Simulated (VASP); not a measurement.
# BAs in VASP: notebook

The runs below take BAs through single point, with PBE.

Everything below comes from runs of VASP 6.6.1. Logs are shortened: lines on timing, memory, paths and dates and some standing lists are left out, and cuts for length are marked.

## (1) The cell of the first run

The typed cell holds 2 atoms: a = 3.378 Å, b = 3.378 Å, c = 3.378 Å, α = 60.00°, β = 60.00°, γ = 60.00°.

## (2) Single point, PBE

INCAR

```
SYSTEM = BAs
ALGO = Normal ; EDIFF = 1E-6
ENCUT = 500 ; GGA = PE
GGA_COMPAT = .FALSE. ; ISIF = 2
ISMEAR = 0 ; LASPH = .TRUE.
LCHARG = .TRUE. ; LELF = .TRUE.
LREAL = .FALSE. ; LVHAR = .TRUE.
LWAVE = .FALSE. ; NBANDS = 11
NELM = 120 ; PREC = Accurate
SIGMA = 0.01
```

KPOINTS

```
k-points
0
G
  5 5 5
  0 0 0
```

POSCAR

```
BAs
1.0
    0.0000000000      2.3885000000      2.3885000000
    2.3885000000      0.0000000000      2.3885000000
    2.3885000000      2.3885000000      0.0000000000
B As
1 1
Direct
   -0.0369365408     -0.0085315122     -0.0146788567
    0.2406565121      0.2512070588      0.2347726440
```

Potentials or basis: VASP PAW PBE potentials, release 64 (B, As).

On the command line:

```sh
$ cat potpaw_PBE.64/B/POTCAR potpaw_PBE.64/As/POTCAR > POTCAR
$ mpirun -np 1 vasp_std > vasp.out
```

OUTCAR:

```text
SYSTEM = BAs
   EDIFF = 1E-6
   ENCUT = 500
   GGA = PE
   ISIF = 2
   ISMEAR = 0
   LASPH = .TRUE.
   LREAL = .FALSE.
   NELM = 120
   PREC = Accurate

 ion  position               nearest neighbor table
   1  0.963  0.991  0.985-   2 1.99   2 2.04   2 2.07   2 2.17
   2  0.241  0.251  0.235-   1 1.99   1 2.04   1 2.07   1 2.17

  LATTYP: Found a face centered cubic cell.
 ALAT       =     4.7770000000

  Lattice vectors:

 A1 = (   0.0000000000,   2.3885000000,   2.3885000000)
 A2 = (   2.3885000000,   0.0000000000,   2.3885000000)
 A3 = (   2.3885000000,   2.3885000000,   0.0000000000)

Analysis of symmetry for initial positions (statically):
=====================================================================
 Subroutine PRICEL returns:
 Original cell was already a primitive cell.

 Routine SETGRP: Setting up the symmetry group for a
 face centered cubic supercell.

 Subroutine GETGRP returns: Found  1 space group operations
 (whereof  1 operations were pure point group operations)
 out of a pool of 48 trial point group operations.

The static configuration has the point symmetry C_1 .

Analysis of symmetry for dynamics (positions and initial velocities):
=====================================================================
 Subroutine PRICEL returns:
 Original cell was already a primitive cell.

 Routine SETGRP: Setting up the symmetry group for a
 face centered cubic supercell.

 Subroutine GETGRP returns: Found  1 space group operations
 (whereof  1 operations were pure point group operations)
 out of a pool of 48 trial point group operations.

The dynamic configuration has the point symmetry C_1 .

 Subroutine INISYM returns: Found  1 space group operations
 (whereof  1 operations are pure point group operations),
 and found     1 'primitive' translations

----------------------------------------------------------------------------------------

                                     Primitive cell

  volume of cell :      27.2525

  direct lattice vectors                    reciprocal lattice vectors
     0.000000000  2.388500000  2.388500000    -0.209336404  0.209336404  0.209336404
     2.388500000  0.000000000  2.388500000     0.209336404 -0.209336404  0.209336404
     2.388500000  2.388500000  0.000000000     0.209336404  0.209336404 -0.209336404

  length of vectors
     3.377849094  3.377849094  3.377849094     0.362581287  0.362581287  0.362581287

  position of ions in fractional coordinates (direct lattice)
     0.963063459  0.991468488  0.985321143
     0.240656512  0.251207059  0.234772644

  ion indices of the primitive-cell ions
   primitive index   ion index
                 1           1
                 2           2

----------------------------------------------------------------------------------------

 KPOINTS: k-points

Automatic generation of k-mesh.
 Grid dimensions read from file:
 generate k-points for:    5    5    5

 Generating k-lattice:

  Cartesian coordinates                     Fractional coordinates (reciprocal lattice)
    -0.041867281  0.041867281  0.041867281     0.200000000  0.000000000  0.000000000
     0.041867281 -0.041867281  0.041867281     0.000000000  0.200000000  0.000000000
     0.041867281  0.041867281 -0.041867281     0.000000000  0.000000000  0.200000000

  Length of vectors
     0.072516257  0.072516257  0.072516257

  Shift w.r.t. Gamma in fractional coordinates (k-lattice)
     0.000000000  0.000000000  0.000000000

 Subroutine IBZKPT returns following result:
 ===========================================

 Found     63 irreducible k-points:

 Following reciprocal coordinates:
            Coordinates               Weight
  0.000000  0.000000  0.000000      1.000000
  0.200000  0.000000  0.000000      2.000000
  0.000000  0.200000  0.000000      2.000000
  0.000000  0.000000  0.200000      2.000000
  0.200000  0.200000  0.200000      2.000000
  0.400000  0.000000  0.000000      2.000000
[... 16 lines left out ...]
  0.200000  0.400000  0.400000      2.000000
  0.400000  0.000000  0.200000      2.000000
 [... further k-points ...]
   k-points           NKPTS =     63   k-points in BZ     NKDIM =     63   number of bands    NBANDS=     11
   number of dos      NEDOS =    301   number of ions     NIONS =      2
   total plane-waves  NPLWV =  21952
   dimension x,y,z NGX =    28 NGY =   28 NGZ =   28
   dimension x,y,z NGXF=    56 NGYF=   56 NGZF=   56
   ions per type =               1   1
   NGX,Y,Z   is equivalent  to a cutoff of  13.78, 13.78, 13.78 a.u.
   NGXF,Y,Z  is equivalent  to a cutoff of  27.56, 27.56, 27.56 a.u.
 SYSTEM =  BAs
   PREC   = accura    normal or accurate (medium, high low for compatibility)
   ISTART =      0    job   : 0-new  1-cont  2-samecut
   ICHARG =      2    charge: 1-file 2-atom 10-const
   ISPIN  =      1    spin polarized calculation?
   LNONCOLLINEAR =      F non collinear calculations
   LSORBIT =      F    spin-orbit coupling
   LASPH  =      T    aspherical Exc in radial PAW
   ENCUT  =  500.0 eV  36.75 Ry    6.06 a.u.   6.16  6.16  6.16*2*pi/ulx,y,z
   NELM   =    120;   NELMIN=  2; NELMDL= -5     # of ELM steps
   EDIFF  = 0.1E-05   stopping-criterion for ELM
   LREAL  =      F    real-space projection
   EDIFFG = 0.1E-04   stopping-criterion for IOM
   NSW    =      0    number of steps for IOM
   IBRION =     -1    ionic relax: 0-MD 1-quasi-New 2-CG
   NFREE  =      0    steps in history (QN), initial steepest desc. (CG)
   ISIF   =      2    stress and relaxation
   ISYM   =      2    0-nonsym 1-usesym 2-fastsym
   POTIM  = 0.5000    time-step for ionic-motion
   TEBEG  =    0.0;   TEEND  =   0.0 temperature during run
   PSTRESS=    0.0 pullay stress
   NELECT =       8.0000    total number of electrons
   NUPDOWN=      -1.0000    fix difference up-down
   EMIN   =  10.00;   EMAX   =-10.00  energy-range for DOS
   EFERMI =   0.00;   METHOD = LEGACY
   ISMEAR =     0;   SIGMA  =   0.01  broadening in eV -4-tet -1-fermi 0-gaus
   EFERMI_NEDOS =   21; number of points for ismear=-14 and -15
   IALGO  =     38    algorithm
   IMIX   =      4    mixing-type and parameters
     AMIX     =   0.40;   BMIX     =  1.00
     AMIX_MAG =   1.60;   BMIX_MAG =  1.00
  volume/ion in A,a.u.               =      13.63        91.95
  Fermi-wavevector in a.u.,A,eV,Ry     =   1.088018  2.056057 16.106360  1.183784
  Thomas-Fermi vector in A             =   2.224191
   LORBIT       =      0    0 simple, 1 ext, 2 COOP (PROOUT), +10 PAW based schemes
   GGA     = PE    functional components
   LHFCALC =     F    Hartree Fock is set to
   AEXX    =    0.0000 exact exchange contribution
   IVDW    =     0    specifies the selected vdW correction
   LEPSILON=     F    determine dielectric tensor
   LRPA    =     F    only Hartree local field effects (RPA)
 non-spin polarized calculation
 Gauss-broadening in eV      SIGMA  =   0.01
  energy-cutoff  :      500.00
  volume of cell :       27.25
 maximum number of plane-waves:       701
 NGX is ok and might be reduce to    28
   NGX = 13   NGY = 13   NGZ = 13

 number of electron       8.0000000 magnetization

 Free energy of the ion-electron system (eV)
  ---------------------------------------------------
  ext. energy  EPLUGINS =         0.00000000
  ---------------------------------------------------
  free energy    TOTEN  =       -11.24860082 eV

  energy without entropy =      -11.24860082  energy(sigma->0) =      -11.24860082

 E-fermi :   7.0502     XC(G=0): -10.5776

 val. band max:        7.0030003323   @ k =   0.0000   0.0000   0.0000
 cond. band min:       7.2305266663   @ k =   0.4000   0.4000   0.0000
 fundamental gap:      0.2275263340
 Fermi energy:         7.0502183147

 k-point     1 :       0.0000    0.0000    0.0000
  band No.  band energies     occupation
      1      -9.2782      2.00000
      2       5.4461      2.00000
      3       6.0258      2.00000
      4       7.0030      2.00000
      5       8.7765      0.00000
      6       9.4645      0.00000
      7       9.9526      0.00000
      8      10.8165      0.00000
      9      15.6864      0.00000
     10      19.0741      0.00000
     11      19.0840      0.00000

 k-point     2 :       0.2000    0.0000    0.0000
  band No.  band energies     occupation
      1      -8.6235      2.00000
      2       2.0677      2.00000
      3       5.0527      2.00000
      4       5.7813      2.00000
      5       9.4294      0.00000
      6      10.2413      0.00000
      7      10.8937      0.00000
      8      13.2947      0.00000
      9      17.0149      0.00000
     10      17.0826      0.00000
     11      17.4920      0.00000

 k-point     3 :       0.0000    0.2000    0.0000
  band No.  band energies     occupation
      1      -8.6285      2.00000
      2       2.2416      2.00000
      3       4.8405      2.00000
      4       5.8340      2.00000
      5       9.2738      0.00000
      6      10.0932      0.00000
      7      11.0789      0.00000
      8      13.3126      0.00000
      9      17.0066      0.00000
     10      17.2155      0.00000
     11      17.5764      0.00000

 k-point     4 :       0.0000    0.0000    0.2000
  band No.  band energies     occupation
      1      -8.6313      2.00000
      2       2.3496      2.00000
      3       4.7393      2.00000
      4       5.8219      2.00000
      5       9.2025      0.00000
      6      10.0927      0.00000
      7      11.0951      0.00000
      8      13.3151      0.00000
      9      17.0606      0.00000
     10      17.2350      0.00000
     11      17.6285      0.00000
[... 239 lines left out ...]
 k-point    22 :      -0.2000    0.2000   -0.2000
  band No.  band energies     occupation
      1      -6.9979      2.00000
      2      -0.6078      2.00000
      3       2.9336      2.00000
      4       3.2191      2.00000
      5       8.5119      0.00000
      6      11.3489      0.00000
      7      13.2240      0.00000
      8      13.9021      0.00000
      9      17.7592      0.00000
     10      20.2942      0.00000
     11      20.6463      0.00000

 k-point    23 :       0.2000    0.4000    0.4000
  band No.  band energies     occupation
      1      -7.0571      2.00000
      2      -0.0082      2.00000
      3       2.2594      2.00000
      4       3.2704      2.00000
      5       8.6841      0.00000
      6      11.6079      0.00000
      7      12.8228      0.00000
      8      13.0752      0.00000
      9      18.2401      0.00000
     10      20.3150      0.00000
     11      21.5883      0.00000

 k-point    24 :       0.4000    0.0000    0.2000
  band No.  band energies     occupation
      1      -6.9899      2.00000
      2      -0.6405      2.00000
      3       2.6399      2.00000
      4       3.4901      2.00000
      5       8.8417      0.00000
      6      11.3455      0.00000
      7      13.0528      0.00000
      8      13.5356      0.00000
      9      17.8515      0.00000
     10      20.4994      0.00000
     11      20.9349      0.00000

 [... further k-points ...]
[... 5 lines left out ...]
  --------------------------------------------------------------------------------------
  -------------------------------------------------------------------------------------
  Total        0.7995419      0.7412152      0.6838350     -0.6336249     -0.0063069     -0.4359992
  in kB       47.0052197     43.5761834     40.2027877    -37.2509262     -0.3707857    -25.6324752
  external PRESSURE =      43.5947303 kB  Pullay stress =       0.0000000 kB

 VOLUME and BASIS-vectors are now :
 -----------------------------------------------------------------------------
  energy-cutoff  :      500.00
  volume of cell :       27.25
      direct lattice vectors                 reciprocal lattice vectors
     0.000000000  2.388500000  2.388500000    -0.209336404  0.209336404  0.209336404
     2.388500000  0.000000000  2.388500000     0.209336404 -0.209336404  0.209336404
     2.388500000  2.388500000  0.000000000     0.209336404  0.209336404 -0.209336404

 POSITION                                       TOTAL-FORCE (eV/Angst)
 -----------------------------------------------------------------------------------
      4.72156      4.65372      4.66840         0.102265      1.015481      1.449921
      1.16076      1.13556      1.17482        -0.102265     -1.015481     -1.449921
 -----------------------------------------------------------------------------------
    total drift:                                0.000009      0.000021      0.000035

  FREE ENERGIE OF THE ION-ELECTRON SYSTEM (eV)
  ---------------------------------------------------
  free  energy   TOTEN  =       -11.2486008238 eV

  energy  without entropy=      -11.2486008238  energy(sigma->0) =      -11.24860082
```

Run time: 9.7 s. Hardware: 1 thread of Intel Xeon 6975P-C (Granite Rapids), shared host; peak memory 0.16 GiB.

What came out:

```
Free energy            : -11.2486 eV
Pressure               : 4.4 GPa
Largest force          : 1.773 eV/Å
Band gap on the k mesh : 0.23 eV, indirect (least direct gap 1.77 eV)
```

Forces on the atoms (eV/Å):
```
B    0.102  1.015  1.450
As  -0.102 -1.015 -1.450
```

Stress tensor (GPa, compression positive):
```
 4.70 -3.73 -2.56
-3.73  4.36 -0.04
-2.56 -0.04  4.02
```

Caveat: the k points lie up to 0.46 Å⁻¹ apart; forces of over 1 eV/Å act on the atoms, so gaps and moduli don't describe the material at rest. A k mesh can miss the band edges.

## (3) Single point, PBE

INCAR

```
SYSTEM = BAs
PREC     = Accurate       ! precision mode
ENCUT    = 500            ! plane-wave cutoff, eV
EDIFF    = 1E-6           ! SCF threshold, eV
ISMEAR   = 0              ! smearing method
SIGMA    = 0.01           ! smearing width, eV
LREAL    = .FALSE.        ! projectors in reciprocal space
LASPH    = .TRUE.         ! aspherical terms in the spheres
NELM     = 120            ! most SCF steps
ALGO     = Normal         ! electronic algorithm
ISIF     = 2              ! what is computed and relaxed
LWAVE    = .FALSE.        ! write WAVECAR
LCHARG   = .FALSE.        ! write CHGCAR
GGA      = PE             ! functional
NBANDS   = 11             ! bands
GGA_COMPAT= .FALSE.
```

KPOINTS

```
Automatic mesh
0
G
  5 5 5
  0 0 0
```

POSCAR

```
BAs
1.0
    0.0000000000      2.3885000000      2.3885000000
    2.3885000000      0.0000000000      2.3885000000
    2.3885000000      2.3885000000      0.0000000000
B As
1 1
Direct
   -0.0244639798     -0.0062895064     -0.0166738235
    0.2281839341      0.2489650526      0.2367676237
```

Potentials or basis: VASP PAW PBE potentials, release 64 (B, As).

On the command line:

```sh
$ cat potpaw_PBE.64/B/POTCAR potpaw_PBE.64/As/POTCAR > POTCAR
$ mpirun -np 1 vasp_std > vasp.out
```

It took 9 s on 1 thread of Intel Xeon 6975P-C (Granite Rapids), shared host; peak memory 0.16 GiB.

It converged, with:

| Property | Result |
| --- | --- |
| Free energy | -11.3419 eV |
| Pressure | 3.7 GPa |
| Largest force | 0.514 eV/Å |
| Band gap on the k mesh | 0.91 eV, indirect (least direct gap 2.82 eV) |

Forces on the atoms (eV/Å):
```
B    0.342  0.230  0.308
As  -0.342 -0.230 -0.308
```

Stress tensor (GPa, compression positive):
```
 3.64 -0.78 -0.58
-0.78  3.66 -0.87
-0.58 -0.87  3.65
```

Levels at points of the mesh, in eV from the valence-band top:
```
           k point  band 1  band 2  band 3  band 4  band 5  band 6  band 7  band 8
(0.00, 0.00, 0.00)  -15.66   -0.41   -0.36    0.00    2.82    3.09    3.13    4.43
```

Caveat: the k points lie up to 0.46 Å⁻¹ apart.

## (4) Single point, PBE

INCAR

```
SYSTEM = BAs
PREC = Accurate ; ENCUT = 500
EDIFF = 1E-6 ; ISMEAR = 0
SIGMA = 0.01 ; LREAL = .False.
LASPH = .True. ; NELM = 120
ALGO = Normal ; ISIF = 2
LWAVE = .False. ; LCHARG = .False.
GGA = PE ; NBANDS = 11
GGA_COMPAT = .False.
```

KPOINTS

```
regular mesh
0
Gamma
  5 5 5
  0 0 0
```

POSCAR

```
BAs
1.0
    0.0000000000      2.3885000000      2.3885000000
    2.3885000000      0.0000000000      2.3885000000
    2.3885000000      2.3885000000      0.0000000000
B As
1 1
Direct
   -0.0217732636     -0.0046088286     -0.0160974941
    0.2254932061      0.2472843490      0.2361912845
```

On the command line:

```sh
$ cat potpaw_PBE.64/B/POTCAR potpaw_PBE.64/As/POTCAR > POTCAR
$ mpirun -np 1 vasp_std > vasp.out
```

It took 9.3 s on 1 thread of Intel Xeon 6975P-C (Granite Rapids), shared host; peak memory 0.16 GiB.

It converged, with:

- Free energy: -11.3493 eV
- Pressure: 3.6 GPa
- Largest force: 0.175 eV/Å
- Band gap on the k mesh: 1.10 eV, indirect (least direct gap 3.14 eV)

Forces on the atoms (eV/Å):
```
B    0.170 -0.017 -0.034
As  -0.170  0.017  0.034
```

Stress tensor (GPa, compression positive):
```
 3.59  0.09  0.04
 0.09  3.60 -0.44
 0.04 -0.44  3.60
```

Levels at points of the mesh, in eV from the valence-band top:
```
           k point  band 1  band 2  band 3  band 4  band 5  band 6  band 7  band 8
(0.00, 0.00, 0.00)  -15.48   -0.14   -0.08    0.00    3.14    3.20    3.25    4.61
```

Caveat: the k points lie up to 0.46 Å⁻¹ apart. A k mesh can miss the band edges.

## (5) Single point, PBE

INCAR

```
SYSTEM = BAs
  PREC = Accurate
  ENCUT = 500
  EDIFF = 1E-6
  ISMEAR = 0
  SIGMA = 0.01
  LREAL = .False.
  LASPH = .True.
  NELM = 120
  ALGO = Normal
  ISIF = 2
  LWAVE = .False.
  LCHARG = .True.
  GGA = PE
  LELF = .True.
  LVHAR = .True.
  NBANDS = 11
  GGA_COMPAT = .False.
```

KPOINTS

```
Automatic mesh
0
Gamma
  5 5 5
  0 0 0
```

POSCAR

```
BAs
1.0
    0.0000000000      2.3885000000      2.3885000000
    2.3885000000      0.0000000000      2.3885000000
    2.3885000000      2.3885000000      0.0000000000
B As
1 1
Direct
   -0.0223039493     -0.0041144115     -0.0155244005
    0.2260238999      0.2467899202      0.2356181845
```

On the command line:

```sh
$ cat potpaw_PBE.64/B/POTCAR potpaw_PBE.64/As/POTCAR > POTCAR
$ mpirun -np 1 vasp_std > vasp.out
```

Run time: 10 s. Hardware: 1 thread of Intel Xeon 6975P-C (Granite Rapids), shared host; peak memory 0.16 GiB.

It converged, with:

```yaml
Free_energy: -11.3499 eV
Pressure: 3.6 GPa
Largest_force: 0.091 eV/Å
Band_gap_on_the_k_mesh: 1.13 eV, indirect (least direct gap 3.20 eV)
```

Forces on the atoms (eV/Å):
```
B    0.083 -0.021 -0.031
As  -0.083  0.021  0.031
```

Stress tensor (GPa, compression positive):
```
 3.59  0.08  0.05
 0.08  3.59 -0.21
 0.05 -0.21  3.59
```

Levels at points of the mesh, in eV from the valence-band top:
```
           k point  band 1  band 2  band 3  band 4  band 5  band 6  band 7  band 8
(0.00, 0.00, 0.00)  -15.45   -0.08   -0.05    0.00    3.20    3.23    3.26    4.65
```

Caveat: the k points lie up to 0.46 Å⁻¹ apart.

## (6) Single point, PBE

INCAR

```
SYSTEM = BAs
  ALGO = Normal
  EDIFF = 1E-6
  ENCUT = 500
  GGA = PE
  GGA_COMPAT = .False.
  ISIF = 2
  ISMEAR = 0
  LASPH = .True.
  LCHARG = .False.
  LREAL = .False.
  LWAVE = .False.
  NBANDS = 11
  NELM = 120
  PREC = Accurate
  SIGMA = 0.01
```

KPOINTS

```
k-points
0
Gamma
  5 5 5
  0 0 0
```

POSCAR

```
BAs
1.0
    0.0000000000      2.3885000000      2.3885000000
    2.3885000000      0.0000000000      2.3885000000
    2.3885000000      2.3885000000      0.0000000000
B As
1 1
Direct
   -0.0231282744     -0.0036756352     -0.0149396306
    0.2268482338      0.2463511289      0.2350334109
```

Potentials or basis: VASP PAW PBE potentials, release 64 (B, As).

On the command line:

```sh
$ cat potpaw_PBE.64/B/POTCAR potpaw_PBE.64/As/POTCAR > POTCAR
$ mpirun -np 1 vasp_std > vasp.out
```

Run time: 5.2 s. Hardware: 1 thread of Intel Xeon 6975P-C (Granite Rapids), shared host; peak memory 0.16 GiB.

It converged, with:

| Property | Result |
| --- | --- |
| Free energy | -11.3502 eV |
| Pressure | 3.6 GPa |
| Band gap on the k mesh | 1.17 eV, indirect (least direct gap 3.27 eV) |

Forces on the atoms (eV/Å):
```
B    0.000 -0.002  0.000
As   0.000  0.002  0.000
```

Levels at points of the mesh, in eV from the valence-band top:
```
           k point  band 1  band 2  band 3  band 4  band 5  band 6  band 7  band 8  band 9
(0.00, 0.00, 0.00)  -15.41    0.00    0.00    0.00    3.27    3.27    3.27    4.69    9.58
```

Caveat: the k points lie up to 0.46 Å⁻¹ apart. A k mesh can miss the band edges.
